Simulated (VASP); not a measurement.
# Fe (Im-3m) in VASP: a series of runs, part 2 of 2

VASP 6.6.1. The steps go on from the part before.

## (5) Single point, r2SCAN

This run uses another cell than the first one, of 10.17 Å³/atom, 0.936 times its volume.

Input file POSCAR:

```
Fe
1.0
   -1.3650158294      1.3650158294      1.3650158294
    1.3650158294     -1.3650158294      1.3650158294
    1.3650158294      1.3650158294     -1.3650158294
Fe
1
Direct
    0.0000000000      0.0000000000      0.0000000000
```

Input file INCAR.step1:

```
  PREC = Accurate
  ENCUT = 660
  ISMEAR = -1
  SIGMA = 0.1
  LREAL = F
  LASPH = T
  NELM = 120
  NBANDS = 10
  GGA = PE
  ALGO = Normal
  EDIFF = 1E-5
  LWAVE = T
  LCHARG = F
  GGA_COMPAT = F
```

Input file INCAR.step2:

```
  PREC = Accurate
  ENCUT = 660
  EDIFF = 1E-6
  ISMEAR = -1
  SIGMA = 0.1
  LREAL = F
  LASPH = T
  NELM = 120
  ALGO = Normal
  ISIF = 2
  LWAVE = F
  LCHARG = T
  METAGGA = R2SCAN
  LMIXTAU = T
  LELF = T
  LVHAR = T
  NBANDS = 10
  ISTART = 1
  GGA_COMPAT = F
```

Input file KPOINTS:

```
regular mesh
0
Gamma
  3 3 3
```

Potentials or basis: VASP PAW PBE potentials, release 64 (Fe).

Started as:

```sh
$ cat potpaw_PBE.64/Fe/POTCAR > POTCAR
$ cp INCAR.step1 INCAR
$ mpirun -np 1 vasp_std > vasp.out
$ cp INCAR.step2 INCAR
$ mpirun -np 1 vasp_std > vasp.out
```

OUTCAR:

```text
PREC = Accurate
   ENCUT = 660
   EDIFF = 1E-6
   ISMEAR = -1
   LREAL = F
   LASPH = T
   NELM = 120
   ISIF = 2
   METAGGA = R2SCAN
   ISTART = 1

 ion  position               nearest neighbor table
   1  0.000  0.000  0.000-

  LATTYP: Found a body centered cubic cell.
 ALAT       =     2.7300316588

  Lattice vectors:

 A1 = (  -1.3650158294,   1.3650158294,   1.3650158294)
 A2 = (   1.3650158294,  -1.3650158294,   1.3650158294)
 A3 = (   1.3650158294,   1.3650158294,  -1.3650158294)

Analysis of symmetry for initial positions (statically):
=====================================================================
 Subroutine PRICEL returns:
 Original cell was already a primitive cell.

 Routine SETGRP: Setting up the symmetry group for a
 body centered cubic supercell.

 Subroutine GETGRP returns: Found 48 space group operations
 (whereof 48 operations were pure point group operations)
 out of a pool of 48 trial point group operations.

The static configuration has the point symmetry O_h .

Analysis of symmetry for dynamics (positions and initial velocities):
=====================================================================
 Subroutine PRICEL returns:
 Original cell was already a primitive cell.

 Routine SETGRP: Setting up the symmetry group for a
 body centered cubic supercell.

 Subroutine GETGRP returns: Found 48 space group operations
 (whereof 48 operations were pure point group operations)
 out of a pool of 48 trial point group operations.

The dynamic configuration has the point symmetry O_h .

 Subroutine INISYM returns: Found 48 space group operations
 (whereof 48 operations are pure point group operations),
 and found     1 'primitive' translations

----------------------------------------------------------------------------------------

                                     Primitive cell

  volume of cell :      10.1736

  direct lattice vectors                    reciprocal lattice vectors
    -1.365015829  1.365015829  1.365015829     0.000000000  0.366296118  0.366296118
     1.365015829 -1.365015829  1.365015829     0.366296118  0.000000000  0.366296118
     1.365015829  1.365015829 -1.365015829     0.366296118  0.366296118  0.000000000

  length of vectors
     2.364276770  2.364276770  2.364276770     0.518020939  0.518020939  0.518020939

  position of ions in fractional coordinates (direct lattice)
     0.000000000  0.000000000  0.000000000

  ion indices of the primitive-cell ions
   primitive index   ion index
                 1           1

----------------------------------------------------------------------------------------

 KPOINTS: regular mesh

Automatic generation of k-mesh.
 Grid dimensions read from file:
 generate k-points for:    3    3    3

 Generating k-lattice:

  Cartesian coordinates                     Fractional coordinates (reciprocal lattice)
     0.000000000  0.122098706  0.122098706     0.333333333  0.000000000  0.000000000
     0.122098706  0.000000000  0.122098706     0.000000000  0.333333333  0.000000000
     0.122098706  0.122098706  0.000000000     0.000000000  0.000000000  0.333333333

  Length of vectors
     0.172673646  0.172673646  0.172673646

  Shift w.r.t. Gamma in fractional coordinates (k-lattice)
     0.000000000  0.000000000  0.000000000

 Subroutine IBZKPT returns following result:
 ===========================================

 Found      4 irreducible k-points:

 Following reciprocal coordinates:
            Coordinates               Weight
  0.000000  0.000000  0.000000      1.000000
  0.333333  0.000000  0.000000     12.000000
  0.333333  0.333333  0.000000      8.000000
 -0.333333  0.333333  0.333333      6.000000
   k-points           NKPTS =      4   k-points in BZ     NKDIM =      4   number of bands    NBANDS=     10
   number of dos      NEDOS =    301   number of ions     NIONS =      1
   total plane-waves  NPLWV =   8000
   dimension x,y,z NGX =    20 NGY =   20 NGZ =   20
   dimension x,y,z NGXF=    40 NGYF=   40 NGZF=   40
   ions per type =               1
   NGX,Y,Z   is equivalent  to a cutoff of  14.06, 14.06, 14.06 a.u.
   NGXF,Y,Z  is equivalent  to a cutoff of  28.13, 28.13, 28.13 a.u.
 SYSTEM =  unknown system
   PREC   = accura    normal or accurate (medium, high low for compatibility)
   ISTART =      1    job   : 0-new  1-cont  2-samecut
   ICHARG =      0    charge: 1-file 2-atom 10-const
   ISPIN  =      1    spin polarized calculation?
   LNONCOLLINEAR =      F non collinear calculations
   LSORBIT =      F    spin-orbit coupling
   LASPH  =      T    aspherical Exc in radial PAW
   ENCUT  =  660.0 eV  48.51 Ry    6.96 a.u.   4.95  4.95  4.95*2*pi/ulx,y,z
   NELM   =    120;   NELMIN=  2; NELMDL=  0     # of ELM steps
   EDIFF  = 0.1E-05   stopping-criterion for ELM
   LREAL  =      F    real-space projection
   EDIFFG = 0.1E-04   stopping-criterion for IOM
   NSW    =      0    number of steps for IOM
   IBRION =     -1    ionic relax: 0-MD 1-quasi-New 2-CG
   NFREE  =      0    steps in history (QN), initial steepest desc. (CG)
   ISIF   =      2    stress and relaxation
   ISYM   =      2    0-nonsym 1-usesym 2-fastsym
   POTIM  = 0.5000    time-step for ionic-motion
   TEBEG  =    0.0;   TEEND  =   0.0 temperature during run
   PSTRESS=    0.0 pullay stress
   NELECT =       8.0000    total number of electrons
   NUPDOWN=      -1.0000    fix difference up-down
   EMIN   =  10.00;   EMAX   =-10.00  energy-range for DOS
   EFERMI =   0.00;   METHOD = LEGACY
   ISMEAR =    -1;   SIGMA  =   0.10  broadening in eV -4-tet -1-fermi 0-gaus
   EFERMI_NEDOS =   21; number of points for ismear=-14 and -15
   IALGO  =     38    algorithm
   IMIX   =      4    mixing-type and parameters
     AMIX     =   0.40;   BMIX     =  1.00
     AMIX_MAG =   1.60;   BMIX_MAG =  1.00
  volume/ion in A,a.u.               =      10.17        68.65
  Fermi-wavevector in a.u.,A,eV,Ry     =   1.511056  2.855481 31.066038  2.283289
  Thomas-Fermi vector in A             =   2.621164
   LORBIT       =      0    0 simple, 1 ext, 2 COOP (PROOUT), +10 PAW based schemes
   METAGGA = R2SCAN    functional components
   LHFCALC =     F    Hartree Fock is set to
   AEXX    =    0.0000 exact exchange contribution
   IVDW    =     0    specifies the selected vdW correction
   LEPSILON=     F    determine dielectric tensor
   LRPA    =     F    only Hartree local field effects (RPA)
 non-spin polarized calculation
  energy-cutoff  :      660.00
  volume of cell :       10.17
 maximum number of plane-waves:       402
   NGX =  9   NGY =  9   NGZ =  9

 number of electron       7.9999999 magnetization

 Free energy of the ion-electron system (eV)
  ---------------------------------------------------
  ext. energy  EPLUGINS =         0.00000000
  ---------------------------------------------------
  free energy    TOTEN  =       -12.69550806 eV

  energy without entropy =      -12.52287478  energy(sigma->0) =      -12.60919142

 E-fermi :   6.8621     XC(G=0): -15.0914

 val. band max:        6.7921039070   @ k =   0.0000   0.0000   0.0000
 cond. band min:       6.9642645273   @ k =   0.3333   0.0000   0.0000
 fundamental gap:      0.1721606203
 Fermi energy:         6.8621144952

 k-point     1 :       0.0000    0.0000    0.0000
  band No.  band energies     occupation
      1      -2.6471      2.00000
      2       4.8604      2.00000
      3       4.8604      2.00000
      4       4.8604      2.00000
      5       6.7921      1.33642
      6       6.7921      1.33642
      7      34.1492      0.00000
      8      34.1492      0.00000
      9      34.1492      0.00000
     10      40.2364      0.00000

 k-point     2 :       0.3333    0.0000    0.0000
  band No.  band energies     occupation
      1       1.0858      2.00000
      2       3.7866      2.00000
      3       5.0257      2.00000
      4       6.6122      1.84822
      5       6.9643      0.52947
      6       7.2342      0.04726
      7      20.8537      0.00000
      8      28.6555      0.00000
      9      32.5006      0.00000
     10      33.1918      0.00000

 k-point     3 :       0.3333    0.3333    0.0000
  band No.  band energies     occupation
      1       3.0545      2.00000
      2       3.7688      2.00000
      3       3.7688      2.00000
      4       6.9887      0.43987
      5       6.9887      0.43987
      6      14.9224      0.00000
      7      14.9224      0.00000
      8      18.3753      0.00000
      9      28.7457      0.00000
     10      38.4294      0.00000

 k-point     4 :      -0.3333    0.3333    0.3333
  band No.  band energies     occupation
      1       2.4590      2.00000
      2       2.9755      2.00000
      3       6.2059      1.99718
      4       6.2059      1.99718
      5       7.0797      0.20395
      6      10.8437      0.00000
      7      22.5460      0.00000
      8      22.5460      0.00000
      9      25.1570      0.00000
     10      27.9657      0.00000

------------------------ aborting loop because EDIFF is reached ----------------------------------------

  FORCE on cell =-STRESS in cart. coord.  units (eV):
  Direction    XX          YY          ZZ          XY          YZ          ZX
  --------------------------------------------------------------------------------------
  -------------------------------------------------------------------------------------
  Total        1.3023903      1.3023903      1.3023903      0.0000000     -0.0000000      0.0000000
  in kB      205.1061524    205.1061524    205.1061524      0.0000000     -0.0000000      0.0000000
  external PRESSURE =     205.1061524 kB  Pullay stress =       0.0000000 kB

 VOLUME and BASIS-vectors are now :
 -----------------------------------------------------------------------------
  energy-cutoff  :      660.00
  volume of cell :       10.17
      direct lattice vectors                 reciprocal lattice vectors
    -1.365015829  1.365015829  1.365015829     0.000000000  0.366296118  0.366296118
     1.365015829 -1.365015829  1.365015829     0.366296118  0.000000000  0.366296118
     1.365015829  1.365015829 -1.365015829     0.366296118  0.366296118  0.000000000

 POSITION                                       TOTAL-FORCE (eV/Angst)
 -----------------------------------------------------------------------------------
      0.00000      0.00000      0.00000         0.000000     -0.000000      0.000000
 -----------------------------------------------------------------------------------
    total drift:                                0.000000     -0.000000      0.000000

  FREE ENERGIE OF THE ION-ELECTRON SYSTEM (eV)
  ---------------------------------------------------
  free  energy   TOTEN  =       -12.6955080628 eV

  energy  without entropy=      -12.5228747758  energy(sigma->0) =      -12.60919142
```

OUTCAR.step1:

```text
PREC = Accurate
   ENCUT = 660
   ISMEAR = -1
   LREAL = F
   LASPH = T
   NELM = 120
[... 242 lines left out ...]

 POSITION                                       TOTAL-FORCE (eV/Angst)
 -----------------------------------------------------------------------------------
      0.00000      0.00000      0.00000         0.000000      0.000000      0.000000
 -----------------------------------------------------------------------------------
    total drift:                                0.000000      0.000000      0.000000

  FREE ENERGIE OF THE ION-ELECTRON SYSTEM (eV)
  ---------------------------------------------------
  free  energy   TOTEN  =        -7.1706225682 eV

  energy  without entropy=       -7.0001756729  energy(sigma->0) =       -7.08539912
```

Wall time 7.8 s (1 thread of Intel Xeon Platinum 8559C (Emerald Rapids), shared host); peak memory 0.12 GiB.

Results:

* Free energy: -12.6955 eV
* Pressure: 20.5 GPa
* Band gap on the k mesh: zero (band 4 reaches 6.99 eV, above the bottom of band 5 at 6.79 eV)

Levels at points of the mesh, in eV from the Fermi level:
```csv
k point,band 1,band 2,band 3,band 4,band 5,band 6,band 7,band 8
"(0.00, 0.00, 0.00)",-9.51,-2.00,-2.00,-2.00,-0.07,-0.07,27.29,27.29
```

Caveat: the k points lie up to 1.08 Å⁻¹ apart; the PAW data sets were made with another functional, which shifts forces and pressure a little; the run has no spin polarisation.

## (6) Single point, r2SCAN

This run uses another cell than the first one, of 10.17 Å³/atom, 0.936 times its volume.

POSCAR is that of step 5.

Input file INCAR.step1:

```
PREC = Accurate
ENCUT = 660
ISMEAR = -1
SIGMA = 0.1
LREAL = False
LASPH = True
NELM = 120
NBANDS = 10
GGA = PE
ALGO = Normal
EDIFF = 1E-5
LWAVE = True
LCHARG = False
GGA_COMPAT = False
```

Input file INCAR.step2:

```
PREC = Accurate
ENCUT = 660
EDIFF = 1E-6
ISMEAR = -1
SIGMA = 0.1
LREAL = False
LASPH = True
NELM = 120
ALGO = Normal
ISIF = 2
LWAVE = False
LCHARG = False
METAGGA = R2SCAN
LMIXTAU = True
NBANDS = 10
ISTART = 1
GGA_COMPAT = False
```

Input file KPOINTS:

```
Automatic mesh
0
Gamma
  4 4 4
```

Potentials or basis: VASP PAW PBE potentials, release 64 (Fe).

Started as:

```sh
$ cat potpaw_PBE.64/Fe/POTCAR > POTCAR
$ cp INCAR.step1 INCAR
$ mpirun -np 1 vasp_std > vasp.out
$ cp INCAR.step2 INCAR
$ mpirun -np 1 vasp_std > vasp.out
```

Run time: 8.1 s. Hardware: 1 thread of Intel Xeon Platinum 8559C (Emerald Rapids), shared host; peak memory 0.12 GiB.

Results (log left out):

* Free energy: -13.3511 eV
* Pressure: 1.1 GPa
* Band gap on the k mesh: zero (band 4 reaches 8.16 eV, above the bottom of band 5 at 6.59 eV)

Levels at points of the mesh, in eV from the Fermi level:
```
           k point  band 1  band 2  band 3  band 4  band 5  band 6  band 7  band 8
(0.00, 0.00, 0.00)   -9.70   -2.00   -2.00   -2.00    0.14    0.14   27.02   27.02
(0.50, 0.00, 0.00)   -5.38   -3.44    0.05    0.26    0.42    1.41    9.16   20.05
(0.50, 0.50, 0.50)   -5.01   -5.01    1.06    1.06    1.06   11.19   11.19   11.19
```

Caveat: the k points lie up to 0.81 Å⁻¹ apart; the PAW data sets were made with another functional, which shifts forces and pressure a little; the run has no spin polarisation. Spin polarisation is off, so any magnetic state and its effect on volume and gap are missing.

## (7) The runs side by side

```csv
spin,cell,k mesh,cutoff (eV),smearing,gap on the mesh (eV),pressure (GPa),moment (μB)
"collinear, ferromagnetic start","a = 2.417 Å, angles 109.5°, 1 atom",25 × 25 × 25,520,fermi-dirac 0.05 eV,none,16.5,2.55
"collinear, ferromagnetic start","a = 2.451 Å, angles 109.5°, 1 atom",25 × 25 × 25,520,fermi-dirac 0.05 eV,none,7.0,2.61
"collinear, ferromagnetic start","a = 2.485 Å, angles 109.5°, 1 atom",25 × 25 × 25,520,fermi-dirac 0.05 eV,none,-1.1,2.65
off,"a = 2.364 Å, angles 109.5°, 1 atom",3 × 3 × 3,660,fermi-dirac 0.1 eV,none,20.5,-
off,"a = 2.364 Å, angles 109.5°, 1 atom",4 × 4 × 4,660,fermi-dirac 0.1 eV,none,1.1,-
```

Alike in all rows: task single point; level r2SCAN; potentials or basis VASP PAW PBE potentials, release 64 (Fe).

Caveats: some runs use coarse meshes; the PAW data sets were made with another functional, which shifts forces and pressure a little.

Absolute energies hang on the potentials; compare differences alone.
